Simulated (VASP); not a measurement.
# C (P6_3/mmc) in VASP: a series of runs

C is run at these levels: PBE, revPBE; tasks: single point.

Program: VASP 6.6.1. These are calculated values, not measurements. Logs are shortened: lines on timing, memory, paths and dates and some standing lists are left out, and cuts for length are marked.

### Step 1. The cell of the first run

It takes space group P6_3/mmc (No. 194, hexagonal). Conventional cell: a = 2.520 Å, b = 2.520 Å, c = 12.429 Å, α = 90.00°, β = 90.00°, γ = 120.00°. C (site symmetry 3m) has 4 C at 1.55 Å within 2.1 Å. Within 2.1 Å of C (site symmetry 3m) lie 4 C at 1.54 to 1.55 Å. Within 2.1 Å of C (site symmetry 3m) lie 4 C at 1.55 to 1.57 Å.

### Step 2. Single point, PBE

INCAR reads:

```
SYSTEM = C
  ALGO = Normal
  EDIFF = 1E-7
  ENCUT = 520
  GGA = PE
  ISIF = 2
  ISMEAR = -1
  LASPH = .TRUE.
  LCHARG = .FALSE.
  LREAL = .FALSE.
  LWAVE = .FALSE.
  NBANDS = 36
  NELM = 60
  PREC = Accurate
  SIGMA = 0.05
```

KPOINTS reads:

```
k-points
0
G
  12 12 3
  0 0 0
```

POSCAR reads:

```
C
1.0
    2.5204760124      0.0000000000      0.0000000000
   -1.2602380062      2.1827962564      0.0000000000
    0.0000000000      0.0000000000     12.4290080891
C
12
Direct
    0.6666666667      0.3333333333      0.3549094670
    0.3333333333      0.6666666667      0.8549094670
    0.6666666667      0.3333333333      0.1450905330
    0.3333333333      0.6666666667      0.6450905330
    0.6666666667      0.3333333333      0.4792333652
    0.3333333333      0.6666666667      0.9792333652
    0.6666666667      0.3333333333      0.0207666348
    0.3333333333      0.6666666667      0.5207666348
    0.0000000000      0.0000000000      0.8131423854
    0.0000000000      0.0000000000      0.3131423854
    0.0000000000      0.0000000000      0.6868576146
    0.0000000000      0.0000000000      0.1868576146
```

Potentials or basis: VASP PAW PBE potentials, release 64 (C).

On the command line:

```console
$ cat potpaw_PBE.64/C/POTCAR > POTCAR
$ mpirun -np 1 vasp_std > vasp.out
```

OUTCAR:

```text
SYSTEM = C
   EDIFF = 1E-7
   ENCUT = 520
   GGA = PE
   ISIF = 2
   ISMEAR = -1
   LASPH = .TRUE.
   LREAL = .FALSE.
   NELM = 60
   PREC = Accurate

 ion  position               nearest neighbor table
   1  0.667  0.333  0.355-  10 1.55  10 1.55  10 1.55   5 1.55
   2  0.333  0.667  0.855-   9 1.55   9 1.55   9 1.55   6 1.55
   3  0.667  0.333  0.145-  12 1.55  12 1.55  12 1.55   7 1.55
   4  0.333  0.667  0.645-  11 1.55  11 1.55  11 1.55   8 1.55
   5  0.667  0.333  0.479-   8 1.54   8 1.54   8 1.54   1 1.55
   6  0.333  0.667  0.979-   7 1.54   7 1.54   7 1.54   2 1.55
   7  0.667  0.333  0.021-   6 1.54   6 1.54   6 1.54   3 1.55
   8  0.333  0.667  0.521-   5 1.54   5 1.54   5 1.54   4 1.55
   9  0.000  0.000  0.813-   2 1.55   2 1.55   2 1.55  11 1.57
  10  0.000  0.000  0.313-   1 1.55   1 1.55   1 1.55  12 1.57
  11  0.000  0.000  0.687-   4 1.55   4 1.55   4 1.55   9 1.57
  12  0.000  0.000  0.187-   3 1.55   3 1.55   3 1.55  10 1.57

  LATTYP: Found a hexagonal cell.
 ALAT       =     2.5204760124
 C/A-ratio  =     4.9312145912

  Lattice vectors:

 A1 = (   2.5204760124,   0.0000000000,   0.0000000000)
 A2 = (  -1.2602380062,   2.1827962564,   0.0000000000)
 A3 = (   0.0000000000,   0.0000000000,  12.4290080891)

Analysis of symmetry for initial positions (statically):
=====================================================================
 Subroutine PRICEL returns:
 Original cell was already a primitive cell.

 Routine SETGRP: Setting up the symmetry group for a
 hexagonal supercell.

 Subroutine GETGRP returns: Found 24 space group operations
 (whereof 12 operations were pure point group operations)
 out of a pool of 24 trial point group operations.

The static configuration has the point symmetry D_3d.
 The point group associated with its full space group is D_6h.

Analysis of symmetry for dynamics (positions and initial velocities):
=====================================================================
 Subroutine PRICEL returns:
 Original cell was already a primitive cell.

 Routine SETGRP: Setting up the symmetry group for a
 hexagonal supercell.

 Subroutine GETGRP returns: Found 24 space group operations
 (whereof 12 operations were pure point group operations)
 out of a pool of 24 trial point group operations.

The dynamic configuration has the point symmetry D_3d.
 The point group associated with its full space group is D_6h.

 Subroutine INISYM returns: Found 24 space group operations
 (whereof 12 operations are pure point group operations),
 and found     1 'primitive' translations

----------------------------------------------------------------------------------------

                                     Primitive cell

  volume of cell :      68.3805

  direct lattice vectors                    reciprocal lattice vectors
     2.520476012  0.000000000  0.000000000     0.396750453  0.229063981  0.000000000
    -1.260238006  2.182796256  0.000000000     0.000000000  0.458127962  0.000000000
     0.000000000  0.000000000 12.429008089     0.000000000  0.000000000  0.080456943

  length of vectors
     2.520476012  2.520476012 12.429008089     0.458127962  0.458127962  0.080456943

  position of ions in fractional coordinates (direct lattice)
     0.666666667  0.333333333  0.354909467
     0.333333333  0.666666667  0.854909467
     0.666666667  0.333333333  0.145090533
     0.333333333  0.666666667  0.645090533
     0.666666667  0.333333333  0.479233365
     0.333333333  0.666666667  0.979233365
     0.666666667  0.333333333  0.020766635
     0.333333333  0.666666667  0.520766635
     0.000000000  0.000000000  0.813142385
     0.000000000  0.000000000  0.313142385
     0.000000000  0.000000000  0.686857615
     0.000000000  0.000000000  0.186857615

  ion indices of the primitive-cell ions
   primitive index   ion index
                 1           1
                 2           2
                 3           3
                 4           4
                 5           5
                 6           6
                 7           7
                 8           8
                 9           9
                10          10
                11          11
                12          12

----------------------------------------------------------------------------------------

 KPOINTS: k-points

Automatic generation of k-mesh.
 Grid dimensions read from file:
 generate k-points for:   12   12    3

 Generating k-lattice:

  Cartesian coordinates                     Fractional coordinates (reciprocal lattice)
     0.033062538  0.019088665  0.000000000     0.083333333  0.000000000  0.000000000
     0.000000000  0.038177330  0.000000000     0.000000000  0.083333333  0.000000000
     0.000000000  0.000000000  0.026818981     0.000000000  0.000000000  0.333333333

  Length of vectors
     0.038177330  0.038177330  0.026818981

  Shift w.r.t. Gamma in fractional coordinates (k-lattice)
     0.000000000  0.000000000  0.000000000

 Subroutine IBZKPT returns following result:
 ===========================================

 Found     38 irreducible k-points:

 Following reciprocal coordinates:
            Coordinates               Weight
  0.000000  0.000000  0.000000      1.000000
  0.083333  0.000000  0.000000      6.000000
  0.166667 -0.000000  0.000000      6.000000
  0.250000  0.000000  0.000000      6.000000
  0.333333 -0.000000  0.000000      6.000000
  0.416667 -0.000000  0.000000      6.000000
[... 16 lines left out ...]
  0.250000  0.000000  0.333333     12.000000
  0.333333 -0.000000  0.333333     12.000000
 [... further k-points ...]
   k-points           NKPTS =     38   k-points in BZ     NKDIM =     38   number of bands    NBANDS=     36
   number of dos      NEDOS =    301   number of ions     NIONS =     12
   total plane-waves  NPLWV =  38400
   dimension x,y,z NGX =    20 NGY =   20 NGZ =   96
   dimension x,y,z NGXF=    40 NGYF=   40 NGZF=  192
   ions per type =              12
   NGX,Y,Z   is equivalent  to a cutoff of  13.19, 13.19, 12.84 a.u.
   NGXF,Y,Z  is equivalent  to a cutoff of  26.38, 26.38, 25.68 a.u.
 SYSTEM =  C
   PREC   = accura    normal or accurate (medium, high low for compatibility)
   ISTART =      0    job   : 0-new  1-cont  2-samecut
   ICHARG =      2    charge: 1-file 2-atom 10-const
   ISPIN  =      1    spin polarized calculation?
   LNONCOLLINEAR =      F non collinear calculations
   LSORBIT =      F    spin-orbit coupling
   LASPH  =      T    aspherical Exc in radial PAW
   ENCUT  =  520.0 eV  38.22 Ry    6.18 a.u.   4.69  4.69 23.11*2*pi/ulx,y,z
   NELM   =     60;   NELMIN=  2; NELMDL= -5     # of ELM steps
   EDIFF  = 0.1E-06   stopping-criterion for ELM
   LREAL  =      F    real-space projection
   EDIFFG = 0.1E-05   stopping-criterion for IOM
   NSW    =      0    number of steps for IOM
   IBRION =     -1    ionic relax: 0-MD 1-quasi-New 2-CG
   NFREE  =      0    steps in history (QN), initial steepest desc. (CG)
   ISIF   =      2    stress and relaxation
   ISYM   =      2    0-nonsym 1-usesym 2-fastsym
   POTIM  = 0.5000    time-step for ionic-motion
   TEBEG  =    0.0;   TEEND  =   0.0 temperature during run
   PSTRESS=    0.0 pullay stress
   NELECT =      48.0000    total number of electrons
   NUPDOWN=      -1.0000    fix difference up-down
   EMIN   =  10.00;   EMAX   =-10.00  energy-range for DOS
   EFERMI =   0.00;   METHOD = LEGACY
   ISMEAR =    -1;   SIGMA  =   0.05  broadening in eV -4-tet -1-fermi 0-gaus
   EFERMI_NEDOS =   21; number of points for ismear=-14 and -15
   IALGO  =     38    algorithm
   IMIX   =      4    mixing-type and parameters
     AMIX     =   0.40;   BMIX     =  1.00
     AMIX_MAG =   1.60;   BMIX_MAG =  1.00
  volume/ion in A,a.u.               =       5.70        38.45
  Fermi-wavevector in a.u.,A,eV,Ry     =   1.454938  2.749434 28.801420  2.116845
  Thomas-Fermi vector in A             =   2.572031
   LORBIT       =      0    0 simple, 1 ext, 2 COOP (PROOUT), +10 PAW based schemes
   GGA     = PE    functional components
   LHFCALC =     F    Hartree Fock is set to
   AEXX    =    0.0000 exact exchange contribution
   IVDW    =     0    specifies the selected vdW correction
   LEPSILON=     F    determine dielectric tensor
   LRPA    =     F    only Hartree local field effects (RPA)
 non-spin polarized calculation
  energy-cutoff  :      520.00
  volume of cell :       68.38
 maximum number of plane-waves:      1860
 NGX is ok and might be reduce to    20

 number of electron      47.9999996 magnetization

 Free energy of the ion-electron system (eV)
  ---------------------------------------------------
  ext. energy  EPLUGINS =         0.00000000
  ---------------------------------------------------
  free energy    TOTEN  =      -109.04399543 eV

  energy without entropy =     -109.04399543  energy(sigma->0) =     -109.04399543

 E-fermi :  10.6789     XC(G=0): -13.2263

 val. band max:        9.7499376448   @ k =   0.0000   0.0000   0.0000
 cond. band min:      14.1864750488   @ k =   0.3333  -0.0000   0.0000
 fundamental gap:      4.4365374040
 Fermi energy:        10.6788783970

 k-point     1 :       0.0000    0.0000    0.0000
  band No.  band energies     occupation
      1     -11.7622      2.00000
      2     -11.0420      2.00000
      3     -10.9646      2.00000
      4      -8.8112      2.00000
      5      -8.7491      2.00000
      6      -6.0824      2.00000
[... 28 lines left out ...]
     35      17.7102      0.00000
     36      17.8350      0.00000

 k-point     2 :       0.0833    0.0000    0.0000
  band No.  band energies     occupation
      1     -11.5912      2.00000
      2     -10.8720      2.00000
      3     -10.7950      2.00000
      4      -8.6459      2.00000
      5      -8.5846      2.00000
      6      -5.9303      2.00000
[... 28 lines left out ...]
     35      18.1481      0.00000
     36      18.3931      0.00000

 k-point     3 :       0.1667   -0.0000    0.0000
  band No.  band energies     occupation
      1     -11.0799      2.00000
      2     -10.3639      2.00000
      3     -10.2884      2.00000
      4      -8.1525      2.00000
      5      -8.0936      2.00000
      6      -5.4756      2.00000
[... 28 lines left out ...]
     35      18.4419      0.00000
     36      19.4337      0.00000

 k-point     4 :       0.2500    0.0000    0.0000
  band No.  band energies     occupation
      1     -10.2350      2.00000
      2      -9.5244      2.00000
      3      -9.4523      2.00000
      4      -7.3402      2.00000
      5      -7.2867      2.00000
      6      -4.7276      2.00000
[... 28 lines left out ...]
     35      19.0197      0.00000
     36      20.1851      0.00000

 k-point     5 :       0.3333   -0.0000    0.0000
  band No.  band energies     occupation
      1      -9.0714      2.00000
      2      -8.3694      2.00000
      3      -8.3061      2.00000
      4      -6.2347      2.00000
      5      -6.1965      2.00000
      6      -3.7211      2.00000
[... 655 lines left out ...]
 k-point    22 :       0.1667   -0.0000    0.3333
  band No.  band energies     occupation
      1     -10.9960      2.00000
      2     -10.7451      2.00000
      3      -9.7443      2.00000
      4      -9.0075      2.00000
      5      -7.1178      2.00000
      6      -6.0811      2.00000
[... 28 lines left out ...]
     35      18.6157      0.00000
     36      19.4584      0.00000

 k-point    23 :       0.2500    0.0000    0.3333
  band No.  band energies     occupation
      1     -10.1518      2.00000
      2      -9.9031      2.00000
      3      -8.9129      2.00000
      4      -8.1850      2.00000
      5      -6.3262      2.00000
      6      -5.3139      2.00000
[... 28 lines left out ...]
     35      19.4407      0.00000
     36      19.7934      0.00000

 k-point    24 :       0.3333   -0.0000    0.3333
  band No.  band energies     occupation
      1      -8.9895      2.00000
      2      -8.7449      2.00000
      3      -7.7740      2.00000
      4      -7.0629      2.00000
      5      -5.2621      2.00000
      6      -4.2898      2.00000
[... 28 lines left out ...]
     35      18.8280      0.00000
     36      19.4555      0.00000

 [... further k-points ...]
[... 5 lines left out ...]
  --------------------------------------------------------------------------------------
  -------------------------------------------------------------------------------------
  Total        0.2846715      0.2846715      0.2651673      0.0000000      0.0000000      0.0000000
  in kB        6.6699469      6.6699469      6.2129574      0.0000000      0.0000000      0.0000000
  external PRESSURE =       6.5176170 kB  Pullay stress =       0.0000000 kB

 VOLUME and BASIS-vectors are now :
 -----------------------------------------------------------------------------
  energy-cutoff  :      520.00
  volume of cell :       68.38
      direct lattice vectors                 reciprocal lattice vectors
     2.520476012  0.000000000  0.000000000     0.396750453  0.229063981  0.000000000
    -1.260238006  2.182796256  0.000000000     0.000000000  0.458127962  0.000000000
     0.000000000  0.000000000 12.429008089     0.000000000  0.000000000  0.080456943

 POSITION                                       TOTAL-FORCE (eV/Angst)
 -----------------------------------------------------------------------------------
      1.26024      0.72760      4.41117        -0.000000     -0.000000     -0.000834
     -0.00000      1.45520     10.62568         0.000000      0.000000     -0.000834
      1.26024      0.72760      1.80333        -0.000000     -0.000000      0.000834
     -0.00000      1.45520      8.01784         0.000000      0.000000      0.000834
      1.26024      0.72760      5.95640         0.000000      0.000000     -0.000365
     -0.00000      1.45520     12.17090        -0.000000      0.000000     -0.000365
      1.26024      0.72760      0.25811         0.000000     -0.000000      0.000365
     -0.00000      1.45520      6.47261        -0.000000     -0.000000      0.000365
      0.00000      0.00000     10.10655        -0.000000      0.000000     -0.004502
      0.00000      0.00000      3.89205        -0.000000      0.000000     -0.004502
      0.00000      0.00000      8.53696        -0.000000      0.000000      0.004502
      0.00000      0.00000      2.32245        -0.000000     -0.000000      0.004502
 -----------------------------------------------------------------------------------
    total drift:                               -0.000000      0.000000      0.000000

  FREE ENERGIE OF THE ION-ELECTRON SYSTEM (eV)
  ---------------------------------------------------
  free  energy   TOTEN  =      -109.0439954330 eV

  energy  without entropy=     -109.0439954329  energy(sigma->0) =     -109.04399543
```

It took 72 s on 1 thread of AMD EPYC 7R13 (Zen 3), shared host; peak memory 0.18 GiB.

What came out:

```yaml
Free_energy: -109.0440 eV
Pressure: 0.7 GPa
Largest_force: 0.005 eV/Å
Band_gap_on_the_k_mesh: 4.44 eV (least direct gap 5.38 eV)
```

Forces on the atoms (eV/Å):
```
C    0.000  0.000 -0.001
C    0.000  0.000 -0.001
C    0.000  0.000  0.001
C    0.000  0.000  0.001
C    0.000  0.000  0.000
C    0.000  0.000  0.000
C    0.000  0.000  0.000
C    0.000  0.000  0.000
C    0.000  0.000 -0.005
C    0.000  0.000 -0.005
C    0.000  0.000  0.005
C    0.000  0.000  0.005
```

Levels at points of the mesh, in eV from the valence-band top:
| k point | band 21 | band 22 | band 23 | band 24 | band 25 | band 26 | band 27 | band 28 |
| --- | --- | --- | --- | --- | --- | --- | --- | --- |
| (0.00, 0.00, 0.00) | -0.97 | -0.15 | 0.00 | 0.00 | 5.38 | 5.38 | 5.50 | 6.46 |
| (0.50, 0.00, 0.00) | -4.06 | -4.01 | -3.60 | -2.90 | 4.61 | 5.21 | 5.27 | 5.59 |

A k mesh can miss the band edges. A hybrid or GW would open this gap; PBE tends to underestimate it.

### Step 3. Single point, revPBE

This run uses another cell than the first one, of 5.79 Å³/atom.

INCAR reads:

```
SYSTEM = C
PREC = Accurate
ENCUT = 520
EDIFF = 1E-6
ISMEAR = -1
SIGMA = 0.05
LREAL = .FALSE.
LASPH = .TRUE.
NELM = 100
ALGO = Normal
ISIF = 2
LWAVE = .FALSE.
LCHARG = .TRUE.
GGA = RE
LELF = .TRUE.
LVHAR = .TRUE.
NBANDS = 36
```

KPOINTS reads:

```
regular mesh
0
G
  12 12 3
  0 0 0
```

POSCAR reads:

```
C
1.0
    2.5388031358      0.0000000000      0.0000000000
   -1.2694015679      2.1986680108      0.0000000000
    0.0000000000      0.0000000000     12.4375282125
C
12
Direct
    0.6666666667      0.3333333333      0.3541700000
    0.3333333333      0.6666666667      0.8541700000
    0.6666666667      0.3333333333      0.1458300000
    0.3333333333      0.6666666667      0.6458300000
    0.6666666667      0.3333333333      0.4791700000
    0.3333333333      0.6666666667      0.9791700000
    0.6666666667      0.3333333333      0.0208300000
    0.3333333333      0.6666666667      0.5208300000
    0.0000000000      0.0000000000      0.8125000000
    0.0000000000      0.0000000000      0.3125000000
    0.0000000000      0.0000000000      0.6875000000
    0.0000000000      0.0000000000      0.1875000000
```

Potentials or basis: VASP PAW PBE potentials, release 64 (C).

On the command line:

```console
$ cat potpaw_PBE.64/C/POTCAR > POTCAR
$ mpirun -np 1 vasp_std > vasp.out
```

Wall time 72 s (1 thread of AMD EPYC 7R13 (Zen 3), shared host); peak memory 0.18 GiB.

The run converged. Its results:

```yaml
Free_energy: -104.1937 eV
Pressure: -1.3 GPa
Largest_force: 0.320 eV/Å
Band_gap_on_the_k_mesh: 4.32 eV (least direct gap 5.25 eV)
```

Forces on the atoms (eV/Å):
```
C    0.000  0.000  0.296
C    0.000  0.000  0.296
C    0.000  0.000 -0.296
C    0.000  0.000 -0.296
C    0.000  0.000 -0.026
C    0.000  0.000 -0.026
C    0.000  0.000  0.026
C    0.000  0.000  0.026
C    0.000  0.000  0.320
C    0.000  0.000  0.320
C    0.000  0.000 -0.320
C    0.000  0.000 -0.320
```

Stress tensor (GPa, compression positive):
```
-3.91  0.00  0.00
 0.00 -3.91  0.00
 0.00  0.00  3.82
```

Levels at points of the mesh, in eV from the valence-band top:
```
           k point  band 21  band 22  band 23  band 24  band 25  band 26  band 27  band 28
(0.00, 0.00, 0.00)    -0.97    -0.15     0.00     0.00     5.25     5.25     5.61     6.31
(0.50, 0.00, 0.00)    -3.99    -3.99    -3.57    -2.84     4.47     5.04     5.21     5.56
```

Caveat: the stress differs along the axes, from -4 to 4 GPa; the PAW data sets were made with another functional, which shifts forces and pressure a little. A k mesh can miss the band edges.

(Part 1 of 2 ends here.)
